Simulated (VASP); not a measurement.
## NiSO: single point with PBEsol

NiSO, a slab with vacuum:

```xyz
3
Lattice="2.8620 0.0000 0.0000 -1.4310 2.4785 0.0000 0.0000 0.0000 29.0966" Properties=species:S:1:pos:R:3 pbc="T T T"
Ni    0.0000    1.6523    9.2097
O     1.4310    0.8262   10.1753
S     1.4310    0.8262    7.6150
```

* Program: VASP 6.6.1
* Task: single point
* Functional: PBEsol
* Potentials or basis: VASP PAW PBE potentials, release 64 (Ni, O, S)
* Cutoff: 520 eV
* k mesh: 12 × 12 × 1
* Occupations: fermi-dirac, width 0.02 eV
* Spin: no spin polarisation
* Dipole correction: yes
* Further INCAR settings: ALGO = Normal; EDIFF = 1e-06; NBANDS = 18

* Largest force: 0.031 eV/Å
* Band gap on the k mesh: zero (bands 11 and 12 overlap by 0.78 eV)

Forces in eV/Å, atoms in the order of the input:
```
Ni   0.000  0.000 -0.019
O    0.000  0.000  0.031
S    0.000  0.000 -0.013
```

Levels at points of the mesh, in eV from the Fermi level:
```
           k point  band 8  band 9  band 10  band 11  band 12  band 13  band 14  band 15
(0.00, 0.00, 0.00)   -2.88   -0.79     0.42     0.42     2.04     2.04     4.30     5.18
(0.50, 0.00, 0.00)   -2.53   -1.91    -1.27    -1.07     0.43     1.12     4.78     6.74
```

Wall time 2.1 min on 1 thread of Intel(R) Xeon(R) Platinum 8488C (Sapphire Rapids), on a shared host, peak memory 0.35 GiB.

Caveat: the PAW data sets were made with another functional, which shifts forces and pressure a little; the run has no spin polarisation; semilocal functionals often make such compounds metallic where correlation or magnetic order opens a gap, which also shifts bond lengths. With open d or f shells a metallic result of PBEsol can be an artefact of self-interaction; +U or a hybrid may open a gap.
